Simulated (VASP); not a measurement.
# Si3N4 (P6_3/m) in VASP: further runs

Runs on Si3N4. Level: PBE. Tasks: single point, relaxation of the atoms.

Program: VASP 6.6.1. These are calculated values, not measurements. Logs are shortened: lines on timing, memory, paths and dates and some standing lists are left out, and cuts for length are marked.

## (1) The cell of the first run

Symmetry: P6_3/m, No. 176, hexagonal system. Conventional cell: a = 7.766 Å, b = 7.766 Å, c = 2.971 Å, α = 90.00°, β = 90.00°, γ = 120.00°. Si (site symmetry m) has 4 N at 1.77 Å within 2.3 Å. Within 2.3 Å of N (site symmetry -6) lie 3 Si at 1.77 Å. Within 2.4 Å of N (site symmetry m) lie 3 Si at 1.77 Å.

## (2) Single point, PBE (11.08 Å³/atom)

Input file INCAR:

```
SYSTEM = Si3N4
PREC = Accurate
ENCUT = 520
EDIFF = 1E-7
ISMEAR = -1
SIGMA = 0.02
LREAL = .FALSE.
LASPH = .TRUE.
NELM = 100
ALGO = Normal
ISIF = 2
LWAVE = .FALSE.
LCHARG = .TRUE.
GGA = PE
LELF = .TRUE.
LVHAR = .TRUE.
NBANDS = 45
```

Input file KPOINTS:

```
regular mesh
0
G
  4 4 9
  0 0 0
```

Input file POSCAR:

```
Si3N4
1.0
    7.7663908684      0.0000000000      0.0000000000
   -3.8831954342      6.7258917877      0.0000000000
    0.0000000000      0.0000000000      2.9705399968
Si N
6 8
Direct
    0.1770398241      0.7711734588      0.2500000000
    0.4058663654      0.1770398241      0.7500000000
    0.2288265412      0.4058663654      0.2500000000
    0.8229601759      0.2288265412      0.7500000000
    0.5941336346      0.8229601759      0.2500000000
    0.7711734588      0.5941336346      0.7500000000
    0.3333333333      0.6666666667      0.2500000000
    0.6666666667      0.3333333333      0.7500000000
    0.3304658432      0.0330642235      0.2500000000
    0.2974016196      0.3304658432      0.7500000000
    0.9669357765      0.2974016196      0.2500000000
    0.6695341568      0.9669357765      0.7500000000
    0.7025983804      0.6695341568      0.2500000000
    0.0330642235      0.7025983804      0.7500000000
```

Potentials or basis: VASP PAW PBE potentials, release 64 (Si, N).

Run with:

```sh
$ cat potpaw_PBE.64/Si/POTCAR potpaw_PBE.64/N/POTCAR > POTCAR
$ mpirun -np 1 vasp_std > vasp.out
```

OUTCAR:

```text
SYSTEM = Si3N4
   PREC = Accurate
   ENCUT = 520
   EDIFF = 1E-7
   ISMEAR = -1
   LREAL = .FALSE.
   LASPH = .TRUE.
   NELM = 100
   ISIF = 2
   GGA = PE

 ion  position               nearest neighbor table
   1  0.177  0.771  0.250-   7 1.77   9 1.77  14 1.77  14 1.77   3 3.06   5 3.06   6 3.11   6 3.11
                             2 3.11   2 3.11
   2  0.406  0.177  0.750-   8 1.77  10 1.77   9 1.77   9 1.77   6 3.06   4 3.06   1 3.11   1 3.11
                             3 3.11   3 3.11
   3  0.229  0.406  0.250-   7 1.77  11 1.77  10 1.77  10 1.77   5 3.06   1 3.06   4 3.11   4 3.11
                             2 3.11   2 3.11
   4  0.823  0.229  0.750-   8 1.77  12 1.77  11 1.77  11 1.77   6 3.06   2 3.06   3 3.11   3 3.11
                             5 3.11   5 3.11
   5  0.594  0.823  0.250-   7 1.77  13 1.77  12 1.77  12 1.77   3 3.06   1 3.06   4 3.11   4 3.11
                             6 3.11   6 3.11
   6  0.771  0.594  0.750-   8 1.77  14 1.77  13 1.77  13 1.77   2 3.06   4 3.06   1 3.11   1 3.11
                             5 3.11   5 3.11
   7  0.333  0.667  0.250-   3 1.77   5 1.77   1 1.77
   8  0.667  0.333  0.750-   6 1.77   2 1.77   4 1.77
   9  0.330  0.033  0.250-   1 1.77   2 1.77   2 1.77
  10  0.297  0.330  0.750-   2 1.77   3 1.77   3 1.77
  11  0.967  0.297  0.250-   3 1.77   4 1.77   4 1.77
  12  0.670  0.967  0.750-   4 1.77   5 1.77   5 1.77
  13  0.703  0.670  0.250-   5 1.77   6 1.77   6 1.77
  14  0.033  0.703  0.750-   6 1.77   1 1.77   1 1.77

  LATTYP: Found a hexagonal cell.
 ALAT       =     7.7663908684
 C/A-ratio  =     0.3824865433

  Lattice vectors:

 A1 = (   7.7663908684,   0.0000000000,   0.0000000000)
 A2 = (  -3.8831954342,   6.7258917877,   0.0000000000)
 A3 = (   0.0000000000,   0.0000000000,   2.9705399968)

Analysis of symmetry for initial positions (statically):
=====================================================================
 Subroutine PRICEL returns:
 Original cell was already a primitive cell.

 Routine SETGRP: Setting up the symmetry group for a
 hexagonal supercell.

 Subroutine GETGRP returns: Found 12 space group operations
 (whereof  6 operations were pure point group operations)
 out of a pool of 24 trial point group operations.

The static configuration has the point symmetry S_6 .
 The point group associated with its full space group is C_6h.

Analysis of symmetry for dynamics (positions and initial velocities):
=====================================================================
 Subroutine PRICEL returns:
 Original cell was already a primitive cell.

 Routine SETGRP: Setting up the symmetry group for a
 hexagonal supercell.

 Subroutine GETGRP returns: Found 12 space group operations
 (whereof  6 operations were pure point group operations)
 out of a pool of 24 trial point group operations.

The dynamic configuration has the point symmetry S_6 .
 The point group associated with its full space group is C_6h.

 Subroutine INISYM returns: Found 12 space group operations
 (whereof  6 operations are pure point group operations),
 and found     1 'primitive' translations

----------------------------------------------------------------------------------------

                                     Primitive cell

  volume of cell :     155.1688

  direct lattice vectors                    reciprocal lattice vectors
     7.766390868  0.000000000  0.000000000     0.128759937  0.074339584  0.000000000
    -3.883195434  6.725891788  0.000000000     0.000000000  0.148679169  0.000000000
     0.000000000  0.000000000  2.970539997     0.000000000  0.000000000  0.336639130

  length of vectors
     7.766390868  7.766390868  2.970539997     0.148679169  0.148679169  0.336639130

  position of ions in fractional coordinates (direct lattice)
     0.177039824  0.771173459  0.250000000
     0.405866365  0.177039824  0.750000000
     0.228826541  0.405866365  0.250000000
     0.822960176  0.228826541  0.750000000
     0.594133635  0.822960176  0.250000000
     0.771173459  0.594133635  0.750000000
     0.333333333  0.666666667  0.250000000
     0.666666667  0.333333333  0.750000000
     0.330465843  0.033064223  0.250000000
     0.297401620  0.330465843  0.750000000
     0.966935777  0.297401620  0.250000000
     0.669534157  0.966935777  0.750000000
     0.702598380  0.669534157  0.250000000
     0.033064223  0.702598380  0.750000000

  ion indices of the primitive-cell ions
   primitive index   ion index
                 1           1
                 2           2
                 3           3
                 4           4
                 5           5
                 6           6
                 7           7
                 8           8
                 9           9
                10          10
                11          11
                12          12
                13          13
                14          14

----------------------------------------------------------------------------------------

 KPOINTS: regular mesh

Automatic generation of k-mesh.
 Grid dimensions read from file:
 generate k-points for:    4    4    9

 Generating k-lattice:

  Cartesian coordinates                     Fractional coordinates (reciprocal lattice)
     0.032189984  0.018584896  0.000000000     0.250000000  0.000000000  0.000000000
     0.000000000  0.037169792  0.000000000     0.000000000  0.250000000  0.000000000
     0.000000000  0.000000000  0.037404348     0.000000000  0.000000000  0.111111111

  Length of vectors
     0.037169792  0.037169792  0.037404348

  Shift w.r.t. Gamma in fractional coordinates (k-lattice)
     0.000000000  0.000000000  0.000000000

 Subroutine IBZKPT returns following result:
 ===========================================

 Found     20 irreducible k-points:

 Following reciprocal coordinates:
            Coordinates               Weight
  0.000000  0.000000  0.000000      1.000000
  0.250000  0.000000  0.000000      6.000000
  0.500000  0.000000  0.000000      3.000000
  0.250000  0.250000  0.000000      6.000000
  0.000000  0.000000  0.111111      2.000000
  0.250000  0.000000  0.111111     12.000000
[... 12 lines left out ...]
  0.500000  0.000000  0.444444      6.000000
  0.250000  0.250000  0.444444     12.000000
   k-points           NKPTS =     20   k-points in BZ     NKDIM =     20   number of bands    NBANDS=     45
   number of dos      NEDOS =    301   number of ions     NIONS =     14
   total plane-waves  NPLWV =  86400
   dimension x,y,z NGX =    60 NGY =   60 NGZ =   24
   dimension x,y,z NGXF=   120 NGYF=  120 NGZF=   48
   ions per type =               6   8
   NGX,Y,Z   is equivalent  to a cutoff of  12.84, 12.84, 13.43 a.u.
   NGXF,Y,Z  is equivalent  to a cutoff of  25.69, 25.69, 26.86 a.u.
 SYSTEM =  Si3N4
   PREC   = accura    normal or accurate (medium, high low for compatibility)
   ISTART =      0    job   : 0-new  1-cont  2-samecut
   ICHARG =      2    charge: 1-file 2-atom 10-const
   ISPIN  =      1    spin polarized calculation?
   LNONCOLLINEAR =      F non collinear calculations
   LSORBIT =      F    spin-orbit coupling
   LASPH  =      T    aspherical Exc in radial PAW
   ENCUT  =  520.0 eV  38.22 Ry    6.18 a.u.  14.44 14.44  5.52*2*pi/ulx,y,z
   NELM   =    100;   NELMIN=  2; NELMDL= -5     # of ELM steps
   EDIFF  = 0.1E-06   stopping-criterion for ELM
   LREAL  =      F    real-space projection
   EDIFFG = 0.1E-05   stopping-criterion for IOM
   NSW    =      0    number of steps for IOM
   IBRION =     -1    ionic relax: 0-MD 1-quasi-New 2-CG
   NFREE  =      0    steps in history (QN), initial steepest desc. (CG)
   ISIF   =      2    stress and relaxation
   ISYM   =      2    0-nonsym 1-usesym 2-fastsym
   POTIM  = 0.5000    time-step for ionic-motion
   TEBEG  =    0.0;   TEEND  =   0.0 temperature during run
   PSTRESS=    0.0 pullay stress
   NELECT =      64.0000    total number of electrons
   NUPDOWN=      -1.0000    fix difference up-down
   EMIN   =  10.00;   EMAX   =-10.00  energy-range for DOS
   EFERMI =   0.00;   METHOD = LEGACY
   ISMEAR =    -1;   SIGMA  =   0.02  broadening in eV -4-tet -1-fermi 0-gaus
   EFERMI_NEDOS =   21; number of points for ismear=-14 and -15
   IALGO  =     38    algorithm
   IMIX   =      4    mixing-type and parameters
     AMIX     =   0.40;   BMIX     =  1.00
     AMIX_MAG =   1.60;   BMIX_MAG =  1.00
  volume/ion in A,a.u.               =      11.08        74.80
  Fermi-wavevector in a.u.,A,eV,Ry     =   1.218615  2.302849 20.204970  1.485023
  Thomas-Fermi vector in A             =   2.353896
   LORBIT       =      0    0 simple, 1 ext, 2 COOP (PROOUT), +10 PAW based schemes
   GGA     = PE    functional components
   LHFCALC =     F    Hartree Fock is set to
   AEXX    =    0.0000 exact exchange contribution
   IVDW    =     0    specifies the selected vdW correction
   LEPSILON=     F    determine dielectric tensor
   LRPA    =     F    only Hartree local field effects (RPA)
 non-spin polarized calculation
  energy-cutoff  :      520.00
  volume of cell :      155.17
 maximum number of plane-waves:      4229
 NGX is ok and might be reduce to    60

 number of electron      64.0000001 magnetization

 Free energy of the ion-electron system (eV)
  ---------------------------------------------------
  ext. energy  EPLUGINS =         0.00000000
  ---------------------------------------------------
  free energy    TOTEN  =      -114.35407678 eV

  energy without entropy =     -114.35407678  energy(sigma->0) =     -114.35407678

 E-fermi :   6.5585     XC(G=0): -10.5243

 val. band max:        6.1034331731   @ k =   0.0000   0.0000   0.2222
 cond. band min:      10.1726022235   @ k =   0.0000   0.0000   0.0000
 fundamental gap:      4.0691690504
 Fermi energy:         6.5585431520

 k-point     1 :       0.0000    0.0000    0.0000
  band No.  band energies     occupation
      1     -11.6526      2.00000
      2     -10.3104      2.00000
      3     -10.3104      2.00000
      4      -9.7040      2.00000
      5      -9.5443      2.00000
      6      -9.5443      2.00000
[... 36 lines left out ...]
     43      14.4462      0.00000
     44      15.1529      0.00000

 k-point     2 :       0.2500    0.0000    0.0000
  band No.  band energies     occupation
      1     -11.5263      2.00000
      2     -10.6132      2.00000
      3     -10.3908      2.00000
      4     -10.0069      2.00000
      5      -9.3671      2.00000
      6      -8.9914      2.00000
[... 36 lines left out ...]
     43      14.2117      0.00000
     44      14.5717      0.00000

 k-point     3 :       0.5000    0.0000    0.0000
  band No.  band energies     occupation
      1     -11.2212      2.00000
      2     -11.0829      2.00000
      3     -10.4534      2.00000
      4     -10.0571      2.00000
      5      -9.1766      2.00000
      6      -8.7199      2.00000
[... 788 lines left out ...]
     43      13.2435      0.00000
     44      13.4595      0.00000

 k-point    20 :       0.2500    0.2500    0.4444
  band No.  band energies     occupation
      1      -9.5360      2.00000
      2      -9.3265      2.00000
      3      -9.0274      2.00000
      4      -8.7714      2.00000
      5      -8.6491      2.00000
      6      -8.5229      2.00000
[... 36 lines left out ...]
     43      13.5115      0.00000
     44      13.6181      0.00000
 [bands above 44 left out]

------------------------ aborting loop because EDIFF is reached ----------------------------------------

  FORCE on cell =-STRESS in cart. coord.  units (eV):
  Direction    XX          YY          ZZ          XY          YZ          ZX
  --------------------------------------------------------------------------------------
  -------------------------------------------------------------------------------------
  Total       -8.5688584     -8.5688584     -9.7246870      0.0000001      0.0000000      0.0000000
  in kB      -88.4767223    -88.4767223   -100.4110918      0.0000008      0.0000000      0.0000000
  external PRESSURE =     -92.4548455 kB  Pullay stress =       0.0000000 kB

 VOLUME and BASIS-vectors are now :
 -----------------------------------------------------------------------------
  energy-cutoff  :      520.00
  volume of cell :      155.17
      direct lattice vectors                 reciprocal lattice vectors
     7.766390868  0.000000000  0.000000000     0.128759937  0.074339584  0.000000000
    -3.883195434  6.725891788  0.000000000     0.000000000  0.148679169  0.000000000
     0.000000000  0.000000000  2.970539997     0.000000000  0.000000000  0.336639130

 POSITION                                       TOTAL-FORCE (eV/Angst)
 -----------------------------------------------------------------------------------
     -1.61966      5.18683      0.74263         0.002526      0.000247     -0.000000
      2.46464      1.19075      2.22790         0.001049      0.002311      0.000000
      0.20110      2.72981      0.74263        -0.001477      0.002064      0.000000
      5.50285      1.53906      2.22790        -0.002526     -0.000247      0.000000
      1.41856      5.53514      0.74263        -0.001049     -0.002311     -0.000000
      3.68210      3.99608      2.22790         0.001477     -0.002064     -0.000000
     -0.00000      4.48393      0.74263         0.000000     -0.000000      0.000000
      3.88320      2.24196      2.22790         0.000000     -0.000000     -0.000000
      2.43813      0.22239      0.74263        -0.002860     -0.000746     -0.000000
      1.02647      2.22268      2.22790        -0.000784     -0.002850     -0.000000
      6.35473      2.00029      0.74263         0.002076     -0.002104      0.000000
      1.44506      6.50351      2.22790         0.002860      0.000746      0.000000
      2.85672      4.50321      0.74263         0.000784      0.002850     -0.000000
     -2.47154      4.72560      2.22790        -0.002076      0.002104     -0.000000
 -----------------------------------------------------------------------------------
    total drift:                                0.000000     -0.000000     -0.000000

  FREE ENERGIE OF THE ION-ELECTRON SYSTEM (eV)
  ---------------------------------------------------
  free  energy   TOTEN  =      -114.3540767795 eV

  energy  without entropy=     -114.3540767795  energy(sigma->0) =     -114.35407678
```

It took 2.8 min on 1 thread of Intel Xeon 8481C, shared host; peak memory 0.32 GiB.

What came out:

- Free energy: -114.3541 eV
- Pressure: -9.2 GPa
- Band gap on the k mesh: 4.07 eV (least direct gap 4.26 eV)

Forces in eV/Å, atoms in the order of the input:
```
Si   0.003  0.000  0.000
Si   0.001  0.002  0.000
Si  -0.001  0.002  0.000
Si  -0.003  0.000  0.000
Si  -0.001 -0.002  0.000
Si   0.001 -0.002  0.000
N    0.000  0.000  0.000
N    0.000  0.000  0.000
N   -0.003 -0.001  0.000
N   -0.001 -0.003  0.000
N    0.002 -0.002  0.000
N    0.003  0.001  0.000
N    0.001  0.003  0.000
N   -0.002  0.002  0.000
```

Levels at points of the mesh, in eV from the valence-band top:
```tsv
k point	band 28	band 29	band 30	band 31	band 32	band 33	band 34	band 35	band 36	band 37
(0.00, 0.00, 0.00)	-1.20	-1.20	-0.42	-0.39	-0.19	4.07	4.20	4.52	4.52	4.77
(0.50, 0.00, 0.00)	-1.59	-1.25	-0.74	-0.31	-0.24	4.26	4.39	4.56	4.87	5.46
```

Caveat: the cell stands under tension. A k mesh can miss the band edges.

## (3) Relaxation of the atoms, PBE (11.08 Å³/atom)

Input file INCAR:

```
SYSTEM = Si3N4
PREC     = Accurate       ! precision mode
ENCUT    = 520            ! plane-wave cutoff, eV
EDIFF    = 1E-7           ! SCF threshold, eV
ISMEAR   = -1             ! smearing method
SIGMA    = 0.02           ! smearing width, eV
LREAL    = .FALSE.        ! projectors in reciprocal space
LASPH    = .TRUE.         ! aspherical terms in the spheres
NELM     = 100            ! most SCF steps
ALGO     = Normal         ! electronic algorithm
ISIF     = 2              ! what is computed and relaxed
LWAVE    = .FALSE.        ! write WAVECAR
LCHARG   = .FALSE.        ! write CHGCAR
GGA      = PE             ! functional
IBRION   = 2              ! ionic algorithm
NSW      = 80             ! ionic steps
EDIFFG   = -0.02          ! ionic threshold
KPAR     = 4
```

KPOINTS is that of step 2.

Input file POSCAR:

```
Si3N4
1.0
    7.7663908684      0.0000000000      0.0000000000
   -3.8831954342      6.7258917877      0.0000000000
    0.0000000000      0.0000000000      2.9705399968
Si N
6 8
Direct
    0.1740483666      0.7679428916      0.2500000000
    0.4061054750      0.1740483666      0.7500000000
    0.2320571084      0.4061054750      0.2500000000
    0.8259516334      0.2320571084      0.7500000000
    0.5938945250      0.8259516334      0.2500000000
    0.7679428916      0.5938945250      0.7500000000
    0.3333333333      0.6666666667      0.2500000000
    0.6666666667      0.3333333333      0.7500000000
    0.3297879503      0.0300001295      0.2500000000
    0.2997878208      0.3297879503      0.7500000000
    0.9699998705      0.2997878208      0.2500000000
    0.6702120497      0.9699998705      0.7500000000
    0.7002121792      0.6702120497      0.2500000000
    0.0300001295      0.7002121792      0.7500000000
```

Potentials or basis: VASP PAW PBE potentials, release 64 (Si, N).

Run with:

```sh
$ cat potpaw_PBE.64/Si/POTCAR potpaw_PBE.64/N/POTCAR > POTCAR
$ mpirun -np 4 vasp_std > vasp.out
```

It took 5.2 min on 4 MPI ranks of Oxide Virtual Turin-like, shared host; peak memory 0.31 GiB.

The run converged. Its results:

```
Free energy                  : -114.3541 eV
Energy gained by relaxing    : 0.7 meV/atom
Ionic steps                  : 8
Pressure after relaxing      : -9.2 GPa
Largest force after relaxing : 0.014 eV/Å
Band gap on the k mesh       : 4.07 eV (least direct gap 4.26 eV)
```

Forces in eV/Å, atoms in the order of the input:
```
Si   0.006  0.011  0.000
Si  -0.006  0.011  0.000
Si  -0.012  0.000  0.000
Si  -0.006 -0.011  0.000
Si   0.006 -0.011  0.000
Si   0.012  0.000  0.000
N    0.000  0.000  0.000
N    0.000  0.000  0.000
N   -0.003 -0.014  0.000
N    0.011 -0.010  0.000
N    0.014  0.004  0.000
N    0.003  0.014  0.000
N   -0.011  0.010  0.000
N   -0.014 -0.004  0.000
```

Stress tensor (GPa, compression positive):
```
 -8.86   0.00   0.00
  0.00  -8.86   0.00
  0.00   0.00 -10.01
```

The path:
| step | energy change (eV) | largest force (eV/Å) | pressure (GPa) |
| --- | --- | --- | --- |
| 1 | 0.0000 | 0.0792 | -9.58 |
| 2 | -0.0029 | 0.0732 | -9.52 |
| 3 | -0.0060 | 0.1815 | -9.38 |
| 4 | -0.0072 | 0.1547 | -9.36 |
| 5 | -0.0096 | 0.0755 | -9.30 |
| 6 | -0.0091 | 0.0984 | -9.18 |
| 7 | -0.0102 | 0.0327 | -9.25 |
| 8 | -0.0103 | 0.0145 | -9.24 |

Final structure:
```cif
data_structure
_symmetry_space_group_name_H-M 'P 1'
_symmetry_Int_Tables_number 1
_cell_length_a 7.7664
_cell_length_b 7.7664
_cell_length_c 2.9705
_cell_angle_alpha 90.000
_cell_angle_beta 90.000
_cell_angle_gamma 120.000
_cell_volume 155.17
loop_
_atom_site_label
_atom_site_type_symbol
_atom_site_fract_x
_atom_site_fract_y
_atom_site_fract_z
_atom_site_occupancy
Si1 Si 0.17702 0.77114 0.25000 1
Si2 Si 0.40588 0.17702 0.75000 1
Si3 Si 0.22886 0.40588 0.25000 1
Si4 Si 0.82298 0.22886 0.75000 1
Si5 Si 0.59412 0.82298 0.25000 1
Si6 Si 0.77114 0.59412 0.75000 1
N1 N 0.33333 0.66667 0.25000 1
N2 N 0.66667 0.33333 0.75000 1
N3 N 0.33049 0.03311 0.25000 1
N4 N 0.29738 0.33050 0.75000 1
N5 N 0.96689 0.29738 0.25000 1
N6 N 0.66951 0.96689 0.75000 1
N7 N 0.70262 0.66951 0.25000 1
N8 N 0.03311 0.70262 0.75000 1
```

Levels at points of the mesh, in eV from the valence-band top:
| k point | band 28 | band 29 | band 30 | band 31 | band 32 | band 33 | band 34 | band 35 | band 36 | band 37 |
| --- | --- | --- | --- | --- | --- | --- | --- | --- | --- | --- |
| (0.00, 0.00, 0.00) | -1.20 | -1.20 | -0.42 | -0.39 | -0.19 | 4.07 | 4.20 | 4.52 | 4.52 | 4.77 |
| (0.50, 0.00, 0.00) | -1.59 | -1.25 | -0.74 | -0.31 | -0.24 | 4.26 | 4.39 | 4.56 | 4.87 | 5.46 |
